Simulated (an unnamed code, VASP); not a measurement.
Na in VASP and in the unnamed code

The input INCAR:

```
SYSTEM = Na
PREC = Accurate ; ENCUT = 1130
EDIFF = 1E-7 ; ISMEAR = 0
SIGMA = 0.1 ; LREAL = .FALSE.
LASPH = .TRUE. ; NELM = 120
ALGO = Normal ; ISIF = 3
LWAVE = .FALSE. ; LCHARG = .FALSE.
GGA = PS ; IBRION = 2
NSW = 80 ; EDIFFG = -0.05
GGA_COMPAT = .FALSE. ; NELMIN = 4
```

The input KPOINTS:

```
regular mesh
0
G
  6 6 4
  0 0 0
```

Contents of POSCAR:

```
Na
1.0
    2.9485558462      0.0000000000      0.0000000000
   -1.4742779231      2.5535242673      0.0000000000
    0.0000000000      0.0000000000      4.8154574171
Na
2
Direct
    0.3333333333      0.6666666667      0.2500000000
    0.6666666667      0.3333333333      0.7500000000
```

Input for the unnamed code:

```yaml
crystal:
  lattice:
    - [2.9485558462, 0.0, 0.0]
    - [-1.4742779231, 2.5535242673, 0.0]
    - [0.0, 0.0, 4.8154574171]
  atoms:
    - { symbol: Na, position: [0.3333333333, 0.6666666667, 0.25] }
    - { symbol: Na, position: [0.6666666667, 0.3333333333, 0.75] }
basis:
  ecutwfc: 420
kpoints:
  mp_grid: { grid: [6, 6, 4] }
hamiltonian:
  xc: pbesol
scf:
  occupations: { method: gaussian, width: 0.1 }
output:
  forces: true
  stress: true
  eigenvalues: true
relax:
  adjacent_minimum: "off"
  f_tol: 0.05
  max_steps: 60
  cell: { stress_tol: 0.5 }
```

Alike in both runs: task relaxation of cell and atoms; functional PBEsol; k mesh 6 × 6 × 4; occupations gaussian, width 0.1 eV; no spin polarisation.

```csv
,VASP,unnamed code
version,VASP 6.6.1,unnamed code
potentials or method,"VASP PAW PBE potentials, release 64 (Na_sv)","scalar-relativistic, plane waves, PAW"
plane-wave cutoff (eV),1130,420
valence electrons in the cell,18,18
```

The unnamed code gave:

- gap on the k mesh at the Fermi level, each at its own relaxed structure (eV): none
- relaxed volume (Å³/atom): 36.06
- relaxed length of the cell vector where the two differ most in proportion (Å): 5.980

**Question.** Estimate VASP's values.

**Answer.** gap on the k mesh at the Fermi level, each at its own relaxed structure (eV): none; relaxed volume (Å³/atom): 34.96; relaxed length of the cell vector where the two differ most in proportion (Å): 5.896.

VASP's potentials were made for PBE, not for PBEsol. A gap of «none» marks a metal or a gap that the smearing closes.

The k mesh is coarse, so the values compare programs but aren't converged. Noted on VASP's run: the volume moved by over 15 %.

Run times:

|  | VASP | unnamed code |
| --- | --- | --- |
| wall time | not given | 8.7 s |
| run on | 1 core | 1 thread |
| processor | Intel Xeon 6975P-C (Granite Rapids) | AMD EPYC 7R43 (Zen 3) |
| launch command | `mpirun -np 1 vasp_std > vasp.out` | `dft run input.yaml --threads 1 --pin off --max-ram 2560MiB --backend cpu --events-out ev --progress --plain --runs-dir out` |

Each time is that of a single run on a shared host, so it is rough. The unnamed code's time covers its whole relaxation, of 9 steps. The unnamed code was a development build. These times show the scale of the cost.
